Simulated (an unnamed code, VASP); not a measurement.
Be2S: VASP beside the unnamed code

The input INCAR:

```
ALGO = Normal
EDIFF = 1E-7
EDIFFG = -0.01
ENCUT = 600
GGA = PE
GGA_COMPAT = False
IBRION = 2
ISIF = 3
ISMEAR = 0
LASPH = True
LCHARG = False
LREAL = False
LWAVE = False
NELM = 120
NELMIN = 4
NSW = 100
PREC = Accurate
SIGMA = 0.02
```

The input KPOINTS:

```
k-points
0
Gamma
  6 6 6
```

POSCAR

```
Be2S
1.0
    4.5347699246      0.0000000000      0.0000000000
    0.0000000000      4.5347699246      0.0000000000
    0.0000000000      0.0000000000      5.3958086280
Be S
4 2
Direct
    0.6897761659      0.1897761659      0.7143502510
    0.3102238341      0.8102238341      0.7143502510
    0.8102238341      0.6897761659      0.7143502510
    0.1897761659      0.3102238341      0.7143502510
    0.0000000000      0.0000000000      0.9445046234
    0.5000000000      0.5000000000      0.9445046234
```

Input for the unnamed code:

```yaml
crystal:
  lattice:
    - [4.5347699246, 0.0, 0.0]
    - [0.0, 4.5347699246, 0.0]
    - [0.0, 0.0, 5.395808628]
  atoms:
    - { symbol: Be, position: [0.6897761659, 0.1897761659, 0.714350251] }
    - { symbol: Be, position: [0.3102238341, 0.8102238341, 0.714350251] }
    - { symbol: Be, position: [0.8102238341, 0.6897761659, 0.714350251] }
    - { symbol: Be, position: [0.1897761659, 0.3102238341, 0.714350251] }
    - { symbol: S, position: [0.0, 0.0, 0.9445046234] }
    - { symbol: S, position: [0.5, 0.5, 0.9445046234] }
basis:
  ecutwfc: 420
kpoints:
  mp_grid: { grid: [6, 6, 6] }
hamiltonian:
  xc: pbe
scf:
  occupations: { method: gaussian, width: 0.02 }
output:
  forces: true
  stress: true
  eigenvalues: true
relax:
  adjacent_minimum: "off"
  f_tol: 0.01
  max_steps: 80
  cell: { stress_tol: 0.05 }
```

Alike in both runs: task relaxation of cell and atoms; functional PBE; k mesh 6 × 6 × 6; occupations gaussian, width 0.02 eV; no spin polarisation.

|  | VASP | unnamed code |
| --- | --- | --- |
| version | VASP 6.6.1 | unnamed code |
| potentials or method | VASP PAW PBE potentials, release 64 (Be, S) | scalar-relativistic, plane waves, PAW |
| plane-wave cutoff (eV) | 600 | 420 |
| valence electrons in the cell | 20 | 20 |

|  | VASP | unnamed code | unnamed code less VASP |
| --- | --- | --- | --- |
| gap on the k mesh at the Fermi level, each at its own relaxed structure (eV) | 1.53 | 1.72 | +0.182 |
| relaxed volume (Å³/atom) | 18.58 | 19.32 | +0.738 |
| relaxed length of the cell vector where the two differ most in proportion (Å) | 5.395 | 5.611 | +0.2152 |

Cost of the runs:

- unnamed code: 59 s of wall time on 1 thread of an Intel Xeon at 2.7 GHz, started by `dft run input.yaml --threads 1 --pin off --max-ram 2560MiB --backend cpu --events-out ev --progress --plain --runs-dir out`.

Each run was timed once on a shared host, so it is rough. The unnamed code's time covers its whole relaxation, of 8 steps. The unnamed code was a development build. These times show the scale of the cost.
